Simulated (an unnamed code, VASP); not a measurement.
## Al2GaAs3 in VASP and in the unnamed code

```xyz
6
Lattice="-1.9268 1.9268 8.1748 1.9268 -1.9268 8.1748 1.9268 1.9268 -8.1748" Properties=species:S:1:pos:R:3 pbc="T T T"
Al    0.0000    0.0000   10.8997
Al    0.0000    0.0000    5.4499
Ga    0.0000    0.0000    0.0000
As    0.0000    1.9268    6.8123
As    1.9268    0.0000    4.0874
As    0.0000    1.9268    1.3625
```

Alike in both runs: task single point; functional PBE; k mesh 6 × 6 × 6; occupations gaussian, width 0.1 eV; no spin polarisation.

|  | VASP | unnamed code |
| --- | --- | --- |
| version | VASP 6.6.1 | unnamed code |
| potentials or method | VASP PAW PBE potentials, release 64 (Al, Ga_d, As) | scalar-relativistic, plane waves, PAW |
| plane-wave cutoff (eV) | 500 | 420 |
| valence electrons in the cell | 34 | 64 |

The unnamed code gave:

| Quantity | Value |
| --- | --- |
| gap on the k mesh at the Fermi level (eV) | 1.21 |
| least direct gap on the mesh (eV) | 1.52 |
| pressure (GPa) | 13.9 |
| traceless stress, the component that is largest in VASP (GPa) | -0.16 |
| rms of the force components (eV/Å) | 0.034 |

Q: Estimate VASP's values.

A: gap on the k mesh at the Fermi level (eV): 1.19; least direct gap on the mesh (eV): 1.50; pressure (GPa): 14.2; traceless stress, the component that is largest in VASP (GPa): -0.16; rms of the force components (eV/Å): 0.034.

Atom by atom the forces differ by 0.001 eV/Å (rms over components). VASP's potentials hold 34 valence electrons a cell and the unnamed code's 64, so a difference there can come from the potentials and not from the codes.

Time and hardware:

- unnamed code: 13 s of wall time on 1 thread of an Arm Neoverse V1, started by `dft run input.yaml --threads 1 --pin off --max-ram 2560MiB --backend cpu --events-out ev --progress --plain --runs-dir out`.

Each time is that of a single run on a shared host, so it is rough. A time includes anything else that the run computed. The unnamed code was a development build. These times show the scale of the cost.
